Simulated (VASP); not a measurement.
Here is a VASP 6.6.1 calculation.

Contents of INCAR:

```
PREC = Accurate
ENCUT = 600
EDIFF = 1E-6
ISMEAR = 0
SIGMA = 0.1
LREAL = F
LASPH = T
NELM = 200
ALGO = Normal
ISIF = 2
LWAVE = F
LCHARG = F
GGA = PE
NBANDS = 30
GGA_COMPAT = F
LMAXMIX = 6
```

KPOINTS

```
Automatic mesh
0
Gamma
  4 4 4
```

The input POSCAR:

```
Tm3ZrO
1.0
    4.5577646500      0.0000000000      0.0000000000
    0.0000000000      4.5577646500      0.0000000000
    0.0000000000      0.0000000000      4.5577646500
Tm Zr O
3 1 1
Direct
    0.5000000000      0.5000000000      0.0000000000
    0.0000000000      0.5000000000      0.5000000000
    0.5000000000      0.0000000000      0.5000000000
    0.0000000000      0.0000000000      0.0000000000
    0.5000000000      0.5000000000      0.5000000000
```

Potentials or basis: VASP PAW PBE potentials, release 64 (Tm_3, Zr_sv, O), 4f in core.

The run is started by

```bash
$ cat potpaw_PBE.64/Tm_3/POTCAR potpaw_PBE.64/Zr_sv/POTCAR potpaw_PBE.64/O/POTCAR > POTCAR
$ mpirun -np 1 vasp_std > vasp.out
```

Predict the pressure.

13.1 GPa.

Predict the band gap on the k mesh.

zero (an odd number of electrons rules out a gap without spin polarisation).

Caveat: the cell stands under pressure; spin-orbit coupling is left out, which moves the levels of the heavy elements; the 4f electrons are frozen in the core, so they carry no moment and show no levels; an odd number of electrons without spin polarisation forces a metal; a magnetic or distorted state may lie lower; the run has no spin polarisation. Spin polarisation is off, so any magnetic state and its effect on volume and gap are missing.

The PBE single point behind this (5 atoms in its input) took 21 s on one MPI rank of Intel Xeon 6975P-C (Granite Rapids). The host was shared with other jobs, which can slow a run.
